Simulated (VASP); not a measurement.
# B6C (P6/mmm) in VASP: further runs

The runs below take B6C through single point, relaxation of cell and atoms, with PBE.

All numbers are computed with VASP 6.6.1; they aren't measurements. Logs are shortened: lines on timing, memory, paths and dates and some standing lists are left out, and cuts for length are marked.

### 1 The cell of the first run

It takes space group P6/mmm (No. 191, hexagonal). Conventional cell: a = 5.014 Å, b = 5.014 Å, c = 2.768 Å, α = 90.00°, β = 90.00°, γ = 120.00°. Within 2.2 Å of B (site symmetry m2m) lie 3 B at 1.64 to 1.73 Å and 2 C at 2.15 Å. C (site symmetry 6/mmm) has 12 B at 2.15 Å and 2 C at 2.77 Å within 2.8 Å.

The cell was generated, and may not be a known phase.

### 2 Single point, PBE

File INCAR:

```
PREC = Accurate
ENCUT = 600
EDIFF = 1E-6
ISMEAR = 0
SIGMA = 0.2
LREAL = False
LASPH = True
NELM = 120
ALGO = Normal
ISIF = 2
LWAVE = False
LCHARG = False
GGA = PE
NBANDS = 20
GGA_COMPAT = False
```

File KPOINTS:

```
regular mesh
0
Gamma
  5 5 4
```

File POSCAR:

```
B6C
1.0
    5.0140522917      0.0000000039      0.0000000000
   -2.5070261492      4.3422966586      0.0000000000
    0.0000000000      0.0000000000      2.7682778489
B C
6 1
Direct
    0.3275443591      0.0000000000      0.5000000000
    0.6724556409      0.0000000000      0.5000000000
    0.0000000000      0.3275443591      0.5000000000
    0.0000000000      0.6724556409      0.5000000000
    0.6724556409      0.6724556409      0.5000000000
    0.3275443591      0.3275443591      0.5000000000
    0.0000000000      0.0000000000      0.0000000000
```

Potentials or basis: VASP PAW PBE potentials, release 64 (B, C).

On the command line:

```
> cat potpaw_PBE.64/B/POTCAR potpaw_PBE.64/C/POTCAR > POTCAR
> mpirun -np 1 vasp_std > vasp.out
```

OUTCAR:

```text
PREC = Accurate
   ENCUT = 600
   EDIFF = 1E-6
   ISMEAR = 0
   LREAL = False
   LASPH = True
   NELM = 120
   ISIF = 2
   GGA = PE

 ion  position               nearest neighbor table
   1  0.328  0.000  0.500-   6 1.64   4 1.64   2 1.73
   2  0.672  0.000  0.500-   5 1.64   3 1.64   1 1.73
   3  0.000  0.328  0.500-   6 1.64   2 1.64   4 1.73
   4  0.000  0.672  0.500-   5 1.64   1 1.64   3 1.73
   5  0.672  0.672  0.500-   4 1.64   2 1.64   6 1.73
   6  0.328  0.328  0.500-   3 1.64   1 1.64   5 1.73
   7  0.000  0.000  0.000-

  LATTYP: Found a hexagonal cell.
 ALAT       =     5.0140522917
 C/A-ratio  =     0.5521039048

  Lattice vectors:

 A1 = (   5.0140522917,   0.0000000039,   0.0000000000)
 A2 = (  -2.5070261492,   4.3422966586,   0.0000000000)
 A3 = (   0.0000000000,   0.0000000000,   2.7682778489)

Analysis of symmetry for initial positions (statically):
=====================================================================
 Subroutine PRICEL returns:
 Original cell was already a primitive cell.

 Routine SETGRP: Setting up the symmetry group for a
 hexagonal supercell.

 Subroutine GETGRP returns: Found 24 space group operations
 (whereof 24 operations were pure point group operations)
 out of a pool of 24 trial point group operations.

The static configuration has the point symmetry D_6h.

Analysis of symmetry for dynamics (positions and initial velocities):
=====================================================================
 Subroutine PRICEL returns:
 Original cell was already a primitive cell.

 Routine SETGRP: Setting up the symmetry group for a
 hexagonal supercell.

 Subroutine GETGRP returns: Found 24 space group operations
 (whereof 24 operations were pure point group operations)
 out of a pool of 24 trial point group operations.

The dynamic configuration has the point symmetry D_6h.

 Subroutine INISYM returns: Found 24 space group operations
 (whereof 24 operations are pure point group operations),
 and found     1 'primitive' translations

----------------------------------------------------------------------------------------

                                     Primitive cell

  volume of cell :      60.2723

  direct lattice vectors                    reciprocal lattice vectors
     5.014052292  0.000000004  0.000000000     0.199439484  0.115146440  0.000000000
    -2.507026149  4.342296659  0.000000000    -0.000000000  0.230292879  0.000000000
     0.000000000  0.000000000  2.768277849     0.000000000  0.000000000  0.361235416

  length of vectors
     5.014052292  5.014052292  2.768277849     0.230292879  0.230292879  0.361235416

  position of ions in fractional coordinates (direct lattice)
     0.327544359  1.000000000  0.500000000
     0.672455641  1.000000000  0.500000000
     0.000000000  0.327544359  0.500000000
     0.000000000  0.672455641  0.500000000
     0.672455641  0.672455641  0.500000000
     0.327544359  0.327544359  0.500000000
     0.000000000  0.000000000  0.000000000

  ion indices of the primitive-cell ions
   primitive index   ion index
                 1           1
                 2           2
                 3           3
                 4           4
                 5           5
                 6           6
                 7           7

----------------------------------------------------------------------------------------

 KPOINTS: regular mesh

Automatic generation of k-mesh.
 Grid dimensions read from file:
 generate k-points for:    5    5    4

 Generating k-lattice:

  Cartesian coordinates                     Fractional coordinates (reciprocal lattice)
     0.039887897  0.023029288  0.000000000     0.200000000  0.000000000  0.000000000
    -0.000000000  0.046058576  0.000000000     0.000000000  0.200000000  0.000000000
     0.000000000  0.000000000  0.090308854     0.000000000  0.000000000  0.250000000

  Length of vectors
     0.046058576  0.046058576  0.090308854

  Shift w.r.t. Gamma in fractional coordinates (k-lattice)
     0.000000000  0.000000000  0.000000000

 Subroutine IBZKPT returns following result:
 ===========================================

 Found     15 irreducible k-points:

 Following reciprocal coordinates:
            Coordinates               Weight
  0.000000  0.000000  0.000000      1.000000
  0.200000  0.000000  0.000000      6.000000
  0.400000  0.000000  0.000000      6.000000
  0.200000  0.200000  0.000000      6.000000
  0.400000  0.200000  0.000000      6.000000
  0.000000  0.000000  0.250000      2.000000
  0.200000  0.000000  0.250000     12.000000
  0.400000  0.000000  0.250000     12.000000
  0.200000  0.200000  0.250000     12.000000
  0.400000  0.200000  0.250000     12.000000
  0.000000  0.000000  0.500000      1.000000
  0.200000  0.000000  0.500000      6.000000
  0.400000  0.000000  0.500000      6.000000
  0.200000  0.200000  0.500000      6.000000
  0.400000  0.200000  0.500000      6.000000
   k-points           NKPTS =     15   k-points in BZ     NKDIM =     15   number of bands    NBANDS=     20
   number of dos      NEDOS =    301   number of ions     NIONS =      7
   total plane-waves  NPLWV =  38400
   dimension x,y,z NGX =    40 NGY =   40 NGZ =   24
   dimension x,y,z NGXF=    80 NGYF=   80 NGZF=   48
   ions per type =               6   1
   NGX,Y,Z   is equivalent  to a cutoff of  13.26, 13.26, 14.41 a.u.
   NGXF,Y,Z  is equivalent  to a cutoff of  26.52, 26.52, 28.83 a.u.
 SYSTEM =  unknown system
   PREC   = accura    normal or accurate (medium, high low for compatibility)
   ISTART =      0    job   : 0-new  1-cont  2-samecut
   ICHARG =      2    charge: 1-file 2-atom 10-const
   ISPIN  =      1    spin polarized calculation?
   LNONCOLLINEAR =      F non collinear calculations
   LSORBIT =      F    spin-orbit coupling
   LASPH  =      T    aspherical Exc in radial PAW
   ENCUT  =  600.0 eV  44.10 Ry    6.64 a.u.  10.01 10.01  5.53*2*pi/ulx,y,z
   NELM   =    120;   NELMIN=  2; NELMDL= -5     # of ELM steps
   EDIFF  = 0.1E-05   stopping-criterion for ELM
   LREAL  =      F    real-space projection
   EDIFFG = 0.1E-04   stopping-criterion for IOM
   NSW    =      0    number of steps for IOM
   IBRION =     -1    ionic relax: 0-MD 1-quasi-New 2-CG
   NFREE  =      0    steps in history (QN), initial steepest desc. (CG)
   ISIF   =      2    stress and relaxation
   ISYM   =      2    0-nonsym 1-usesym 2-fastsym
   POTIM  = 0.5000    time-step for ionic-motion
   TEBEG  =    0.0;   TEEND  =   0.0 temperature during run
   PSTRESS=    0.0 pullay stress
   NELECT =      22.0000    total number of electrons
   NUPDOWN=      -1.0000    fix difference up-down
   EMIN   =  10.00;   EMAX   =-10.00  energy-range for DOS
   EFERMI =   0.00;   METHOD = LEGACY
   ISMEAR =     0;   SIGMA  =   0.20  broadening in eV -4-tet -1-fermi 0-gaus
   EFERMI_NEDOS =   21; number of points for ismear=-14 and -15
   IALGO  =     38    algorithm
   IMIX   =      4    mixing-type and parameters
     AMIX     =   0.40;   BMIX     =  1.00
     AMIX_MAG =   1.60;   BMIX_MAG =  1.00
  volume/ion in A,a.u.               =       8.61        58.11
  Fermi-wavevector in a.u.,A,eV,Ry     =   1.169974  2.210931 18.624202  1.368840
  Thomas-Fermi vector in A             =   2.306440
   LORBIT       =      0    0 simple, 1 ext, 2 COOP (PROOUT), +10 PAW based schemes
   GGA     = PE    functional components
   LHFCALC =     F    Hartree Fock is set to
   AEXX    =    0.0000 exact exchange contribution
   IVDW    =     0    specifies the selected vdW correction
   LEPSILON=     F    determine dielectric tensor
   LRPA    =     F    only Hartree local field effects (RPA)
 non-spin polarized calculation
 Gauss-broadening in eV      SIGMA  =   0.20
  energy-cutoff  :      600.00
  volume of cell :       60.27
 maximum number of plane-waves:      2026
   NGX = 21   NGY = 21   NGZ = 11

 number of electron      21.9999999 magnetization

 Free energy of the ion-electron system (eV)
  ---------------------------------------------------
  ext. energy  EPLUGINS =         0.00000000
  ---------------------------------------------------
  free energy    TOTEN  =       -40.10136297 eV

  energy without entropy =      -40.07009515  energy(sigma->0) =      -40.08572906

 E-fermi :   3.8893     XC(G=0): -10.9355

 val. band max:        3.8659746398   @ k =   0.2000   0.0000   0.0000
 cond. band min:       4.1355395880   @ k =   0.4000   0.2000   0.5000
 fundamental gap:      0.2695649482
 Fermi energy:         3.8892665003

 k-point     1 :       0.0000    0.0000    0.0000
  band No.  band energies     occupation
      1     -11.0355      2.00000
      2      -4.7651      2.00000
      3      -4.7651      2.00000
      4      -4.3483      2.00000
      5      -2.3608      2.00000
      6      -2.3608      2.00000
[... 12 lines left out ...]
     19      13.8291      0.00000
     20      13.8291      0.00000

 k-point     2 :       0.2000    0.0000    0.0000
  band No.  band energies     occupation
      1     -10.9284      2.00000
      2      -5.9823      2.00000
      3      -4.9948      2.00000
      4      -3.5181      2.00000
      5      -2.3524      2.00000
      6      -1.7233      2.00000
[... 12 lines left out ...]
     19      12.9377      0.00000
     20      14.0455      0.00000
[... 258 lines left out ...]
      3      -3.7290      2.00000
      4      -2.8391      2.00000
      5      -1.3555      2.00000
      6      -0.7272      2.00000
[... 12 lines left out ...]
     19      11.8668      0.00000
     20      14.6618      0.00000

 k-point    15 :       0.4000    0.2000    0.5000
  band No.  band energies     occupation
      1      -6.7218      2.00000
      2      -6.6961      2.00000
      3      -4.0536      2.00000
      4      -3.2683      2.00000
      5      -1.5843      2.00000
      6      -1.0091      2.00000
[... 12 lines left out ...]
     19      11.3518      0.00000
     20      14.3606      0.00000

------------------------ aborting loop because EDIFF is reached ----------------------------------------

  FORCE on cell =-STRESS in cart. coord.  units (eV):
  Direction    XX          YY          ZZ          XY          YZ          ZX
  --------------------------------------------------------------------------------------
  -------------------------------------------------------------------------------------
  Total        0.2510434      0.2510434      0.0820904      0.0000000     -0.0000000      0.0000000
  in kB        6.6733102      6.6733102      2.1821523      0.0000000     -0.0000000      0.0000000
  external PRESSURE =       5.1762576 kB  Pullay stress =       0.0000000 kB

 VOLUME and BASIS-vectors are now :
 -----------------------------------------------------------------------------
  energy-cutoff  :      600.00
  volume of cell :       60.27
      direct lattice vectors                 reciprocal lattice vectors
     5.014052292  0.000000004  0.000000000     0.199439484  0.115146440  0.000000000
    -2.507026149  4.342296659  0.000000000    -0.000000000  0.230292879  0.000000000
     0.000000000  0.000000000  2.768277849     0.000000000  0.000000000  0.361235416

 POSITION                                       TOTAL-FORCE (eV/Angst)
 -----------------------------------------------------------------------------------
      1.64232      0.00000      1.38414        -0.043610     -0.000000      0.000000
      3.37173      0.00000      1.38414         0.043610      0.000000     -0.000000
     -0.82116      1.42229      1.38414         0.021805     -0.037768     -0.000000
     -1.68586      2.92000      1.38414        -0.021805      0.037768      0.000000
      1.68586      2.92000      1.38414         0.021805      0.037768      0.000000
      0.82116      1.42229      1.38414        -0.021805     -0.037768     -0.000000
      0.00000      0.00000      0.00000         0.000000      0.000000     -0.000000
 -----------------------------------------------------------------------------------
    total drift:                               -0.000000      0.000000      0.000000

  FREE ENERGIE OF THE ION-ELECTRON SYSTEM (eV)
  ---------------------------------------------------
  free  energy   TOTEN  =       -40.1013629651 eV

  energy  without entropy=      -40.0700951492  energy(sigma->0) =      -40.08572906
```

It took 21 s on 1 thread of Intel Xeon 8481C, shared host; peak memory 0.18 GiB.

What came out:

```yaml
Free_energy: -40.1014 eV
Pressure: 0.5 GPa
Largest_force: 0.044 eV/Å
Band_gap_on_the_k_mesh: zero (bands 11 and 12 overlap by 2.08 eV)
```

Forces in eV/Å, atoms in the order of the input:
```
B   -0.044  0.000  0.000
B    0.044  0.000  0.000
B    0.022 -0.038  0.000
B   -0.022  0.038  0.000
B    0.022  0.038  0.000
B   -0.022 -0.038  0.000
C    0.000  0.000  0.000
```

Stress tensor (GPa, compression positive):
```
0.67 0.00 0.00
0.00 0.67 0.00
0.00 0.00 0.22
```

Caveat: the k points lie up to 0.57 Å⁻¹ apart, too coarse for converged energies and pressures of a metal.

(Part 1 of 2 ends here.)

The gap in the log of VASP goes by the Fermi energy; the results here count the filled bands.